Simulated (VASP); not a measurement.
# Ge (Fd-3m) in VASP: notebook

Runs on Ge. Level: PBE. Tasks: relaxation of cell and atoms, single point.

All numbers are computed with VASP 6.6.1; they aren't measurements. Logs are shortened: lines on timing, memory, paths and dates and some standing lists are left out, and cuts for length are marked.

## (1) The cell of the first run

It takes space group Fd-3m (No. 227, cubic). Conventional cell: a = 5.658 Å, b = 5.658 Å, c = 5.658 Å, α = 90.00°, β = 90.00°, γ = 90.00°. Ge (site symmetry -43m) has 4 Ge at 2.45 Å within 3.2 Å.

## (2) Relaxation of cell and atoms, PBE, target pressure 6 GPa, at which the enthalpy is minimised

The input, INCAR:

```
  PREC = Accurate
  ENCUT = 500
  EDIFF = 1E-7
  ISMEAR = 0
  SIGMA = 0.01
  LREAL = False
  LASPH = True
  NELM = 120
  ALGO = Normal
  ISIF = 3
  LWAVE = False
  LCHARG = False
  GGA = PE
  IBRION = 2
  NSW = 80
  EDIFFG = -0.01
  PSTRESS = 60.0
  GGA_COMPAT = False
  NELMIN = 4
```

The input, KPOINTS:

```
regular mesh
0
Gamma
  6 6 6
```

The input, POSCAR:

```
Ge
1.0
    0.0000000000      2.8289100000      2.8289100000
    2.8289100000      0.0000000000      2.8289100000
    2.8289100000      2.8289100000      0.0000000000
Ge
2
Direct
    0.0000000000      0.0000000000      0.0000000000
    0.2500000000      0.2500000000      0.2500000000
```

Potentials or basis: VASP PAW PBE potentials, release 64 (Ge_d).

On the command line:

```console
cat potpaw_PBE.64/Ge_d/POTCAR > POTCAR
mpirun -np 1 vasp_std > vasp.out
```

OUTCAR:

```text
PREC = Accurate
   ENCUT = 500
   EDIFF = 1E-7
   ISMEAR = 0
   LREAL = False
   LASPH = True
   NELM = 120
   ISIF = 3
   GGA = PE
   IBRION = 2
   NSW = 80
   EDIFFG = -0.01
   PSTRESS = 60.0
   NELMIN = 4

 ion  position               nearest neighbor table
   1  0.000  0.000  0.000-   2 2.45   2 2.45   2 2.45   2 2.45
   2  0.250  0.250  0.250-   1 2.45   1 2.45   1 2.45   1 2.45

  LATTYP: Found a face centered cubic cell.
 ALAT       =     5.6578200000

  Lattice vectors:

 A1 = (   0.0000000000,   2.8289100000,   2.8289100000)
 A2 = (   2.8289100000,   0.0000000000,   2.8289100000)
 A3 = (   2.8289100000,   2.8289100000,   0.0000000000)

Analysis of symmetry for initial positions (statically):
=====================================================================
 Subroutine PRICEL returns:
 Original cell was already a primitive cell.

 Routine SETGRP: Setting up the symmetry group for a
 face centered cubic supercell.

 Subroutine GETGRP returns: Found 48 space group operations
 (whereof 24 operations were pure point group operations)
 out of a pool of 48 trial point group operations.

The static configuration has the point symmetry T_d .
 The point group associated with its full space group is O_h .

Analysis of symmetry for dynamics (positions and initial velocities):
=====================================================================
 Subroutine PRICEL returns:
 Original cell was already a primitive cell.

 Routine SETGRP: Setting up the symmetry group for a
 face centered cubic supercell.

 Subroutine GETGRP returns: Found 48 space group operations
 (whereof 24 operations were pure point group operations)
 out of a pool of 48 trial point group operations.

The dynamic configuration has the point symmetry T_d .
 The point group associated with its full space group is O_h .

 Subroutine INISYM returns: Found 48 space group operations
 (whereof 24 operations are pure point group operations),
 and found     1 'primitive' translations

----------------------------------------------------------------------------------------

                                     Primitive cell

  volume of cell :      45.2780

  direct lattice vectors                    reciprocal lattice vectors
     0.000000000  2.828910000  2.828910000    -0.176746521  0.176746521  0.176746521
     2.828910000  0.000000000  2.828910000     0.176746521 -0.176746521  0.176746521
     2.828910000  2.828910000  0.000000000     0.176746521  0.176746521 -0.176746521

  length of vectors
     4.000682889  4.000682889  4.000682889     0.306133954  0.306133954  0.306133954

  position of ions in fractional coordinates (direct lattice)
     0.000000000  0.000000000  0.000000000
[... 53 lines left out ...]
   total plane-waves  NPLWV =  27000
   dimension x,y,z NGX =    30 NGY =   30 NGZ =   30
   dimension x,y,z NGXF=    60 NGYF=   60 NGZF=   60
   ions per type =               2
   NGX,Y,Z   is equivalent  to a cutoff of  12.47, 12.47, 12.47 a.u.
   NGXF,Y,Z  is equivalent  to a cutoff of  24.93, 24.93, 24.93 a.u.
 SYSTEM =  unknown system
   PREC   = accura    normal or accurate (medium, high low for compatibility)
   ISTART =      0    job   : 0-new  1-cont  2-samecut
   ICHARG =      2    charge: 1-file 2-atom 10-const
   ISPIN  =      1    spin polarized calculation?
   LNONCOLLINEAR =      F non collinear calculations
   LSORBIT =      F    spin-orbit coupling
   LASPH  =      T    aspherical Exc in radial PAW
   ENCUT  =  500.0 eV  36.75 Ry    6.06 a.u.   7.29  7.29  7.29*2*pi/ulx,y,z
   NELM   =    120;   NELMIN=  4; NELMDL= -5     # of ELM steps
   EDIFF  = 0.1E-06   stopping-criterion for ELM
   LREAL  =      F    real-space projection
   EDIFFG = -.1E-01   stopping-criterion for IOM
   NSW    =     80    number of steps for IOM
   IBRION =      2    ionic relax: 0-MD 1-quasi-New 2-CG
   NFREE  =      1    steps in history (QN), initial steepest desc. (CG)
   ISIF   =      3    stress and relaxation
   ISYM   =      2    0-nonsym 1-usesym 2-fastsym
   POTIM  = 0.5000    time-step for ionic-motion
   TEBEG  =    0.0;   TEEND  =   0.0 temperature during run
   PSTRESS=   60.0 pullay stress
   NELECT =      28.0000    total number of electrons
   NUPDOWN=      -1.0000    fix difference up-down
   EMIN   =  10.00;   EMAX   =-10.00  energy-range for DOS
   EFERMI =   0.00;   METHOD = LEGACY
   ISMEAR =     0;   SIGMA  =   0.01  broadening in eV -4-tet -1-fermi 0-gaus
   EFERMI_NEDOS =   21; number of points for ismear=-14 and -15
   IALGO  =     38    algorithm
   IMIX   =      4    mixing-type and parameters
     AMIX     =   0.40;   BMIX     =  1.00
     AMIX_MAG =   1.60;   BMIX_MAG =  1.00
  volume/ion in A,a.u.               =      22.64       152.78
  Fermi-wavevector in a.u.,A,eV,Ry     =   1.394756  2.635708 26.468033  1.945346
  Thomas-Fermi vector in A             =   2.518275
   LORBIT       =      0    0 simple, 1 ext, 2 COOP (PROOUT), +10 PAW based schemes
   GGA     = PE    functional components
   LHFCALC =     F    Hartree Fock is set to
   AEXX    =    0.0000 exact exchange contribution
   IVDW    =     0    specifies the selected vdW correction
   LEPSILON=     F    determine dielectric tensor
   LRPA    =     F    only Hartree local field effects (RPA)
 conjugate gradient relaxation of ions
 non-spin polarized calculation
 Gauss-broadening in eV      SIGMA  =   0.01
  energy-cutoff  :      500.00
  volume of cell :       45.28
 maximum number of plane-waves:      1167
 NGX is ok and might be reduce to    30

--------------------------------------- Ionic step        1  -------------------------------------------

 number of electron      28.0000022 magnetization

 Free energy of the ion-electron system (eV)
  ---------------------------------------------------
  ext. energy  EPLUGINS =         0.00000000
  ---------------------------------------------------
  free energy    TOTEN  =        -8.96437458 eV

  energy without entropy =       -8.96437061  energy(sigma->0) =       -8.96437259

 E-fermi :   5.0206     XC(G=0):  -9.9173

 val. band max:        5.0015717939   @ k =   0.0000   0.0000   0.0000
 cond. band min:       5.0368300143   @ k =   0.0000   0.0000   0.0000
 fundamental gap:      0.0352582204
 Fermi energy:         5.0205795099

 k-point     1 :       0.0000    0.0000    0.0000
  band No.  band energies     occupation
      1     -19.8136      2.00000
      2     -19.8136      2.00000
      3     -19.8136      2.00000
      4     -19.7776      2.00000
      5     -19.7776      2.00000
      6     -19.5670      2.00000
[... 400 lines left out ...]
--------------------------------------- Ionic step        3  -------------------------------------------

 number of electron      28.0000029 magnetization

 Free energy of the ion-electron system (eV)
  ---------------------------------------------------
  ext. energy  EPLUGINS =         0.00000000
  ---------------------------------------------------
  free energy    TOTEN  =        -8.92396759 eV

  energy without entropy =       -8.92396759  energy(sigma->0) =       -8.92396759

 E-fermi :   5.4083     XC(G=0): -10.0673

 val. band max:        5.3127401087   @ k =   0.0000   0.0000   0.0000
 cond. band min:       5.5943135901   @ k =   0.5000   0.0000   0.0000
 fundamental gap:      0.2815734814
 Fermi energy:         5.4082720771

 k-point     1 :       0.0000    0.0000    0.0000
  band No.  band energies     occupation
      1     -19.5494      2.00000
      2     -19.5494      2.00000
      3     -19.5494      2.00000
      4     -19.5109      2.00000
      5     -19.5109      2.00000
      6     -19.2827      2.00000
[... 358 lines left out ...]
  energy  without entropy=       -8.9239675929  energy(sigma->0) =       -8.92396759

  enthalpy is  TOTEN    =        -7.2806815546 eV   P V=        1.6432860382

 reached required accuracy - stopping structural energy minimisation
```

OSZICAR:

```text
N       E                     dE             d eps       ncg     rms          rms(c)
DAV:   1     0.159763730439E+03    0.15976E+03   -0.15419E+04   588   0.420E+03
DAV:   2     0.105802801675E+02   -0.14918E+03   -0.14685E+03   578   0.518E+02
DAV:   3    -0.847693510750E+01   -0.19057E+02   -0.18917E+02   632   0.143E+02
[... 27 lines left out ...]
DAV:   5    -0.892397678479E+01    0.51570E-04   -0.75383E-04   742   0.559E-01    0.513E-02
DAV:   6    -0.892396736110E+01    0.94237E-05   -0.68544E-05   734   0.174E-01    0.135E-03
DAV:   7    -0.892396739040E+01   -0.29305E-07   -0.31748E-06   736   0.259E-02    0.160E-03
DAV:   8    -0.892396758301E+01   -0.19261E-06   -0.50202E-07   694   0.146E-02    0.336E-04
DAV:   9    -0.892396759286E+01   -0.98553E-08   -0.10869E-08   288   0.183E-03
   3 F= -.72806816E+01 E0= -.72806816E+01  d E =-.119251E-01
```

CONTCAR:

```text
Ge
   1.00000000000000
    -0.0000000000000000    2.7995023340076259    2.7995023340076259
     2.7995023340076259    0.0000000000000000    2.7995023340076259
     2.7995023340076259    2.7995023340076259    0.0000000000000000
  Ge
     2
Direct
     0.0000000000000000    0.0000000000000000    0.0000000000000000
     0.2500000000000000    0.2500000000000000    0.2500000000000000

  0.00000000E+00  0.00000000E+00  0.00000000E+00
  0.00000000E+00  0.00000000E+00  0.00000000E+00
```

Wall time 34 s (1 thread of Intel Xeon (Emerald Rapids), shared host); peak memory 0.17 GiB.

Results:

- Free energy: -8.9240 eV
- Relaxed volume: 21.94 Å³/atom
- Relaxed cell: a = 3.959 Å, b = 3.959 Å, c = 3.959 Å, α = 60.00°, β = 60.00°, γ = 60.00°
- Space group after relaxing (to 0.1 Å): Fd-3m (No. 227)
- Energy change on relaxing (the run minimises the enthalpy): +20.2 meV/atom
- Ionic steps: 3
- Pressure after relaxing: 6.0 GPa
- Band gap on the k mesh: 0.28 eV (least direct gap 0.33 eV)

The path:
```csv
step,energy change (eV),largest force (eV/Å),pressure (GPa),volume (Å³)
1,0.0000,0.0000,3.32,45.28
2,0.0865,0.0000,8.24,42.84
3,0.0404,0.0000,5.99,43.88
```

Final structure:
```
CELL_PARAMETERS angstrom
0.00000 2.79950 2.79950
2.79950 0.00000 2.79950
2.79950 2.79950 0.00000
ATOMIC_POSITIONS crystal
Ge 0.00000 0.00000 0.00000
Ge 0.25000 0.25000 0.25000
```

Levels at points of the mesh, in eV from the valence-band top:
```tsv
k point	band 10	band 11	band 12	band 13	band 14	band 15	band 16	band 17	band 18
(0.00, 0.00, 0.00)	-24.58	-13.02	0.00	0.00	0.00	0.33	2.56	2.56	2.56
(0.50, 0.00, 0.00)	-24.55	-10.85	-7.75	-1.46	-1.46	0.28	3.76	3.76	7.15
(0.50, 0.50, 0.00)	-24.54	-9.01	-9.01	-3.19	-3.19	0.71	0.71	9.78	9.78
```

Caveat: the cell is relaxed towards a set pressure, so the run minimises the enthalpy, not the energy. A k mesh can miss the band edges.

(Continued in part 2 of 2.)
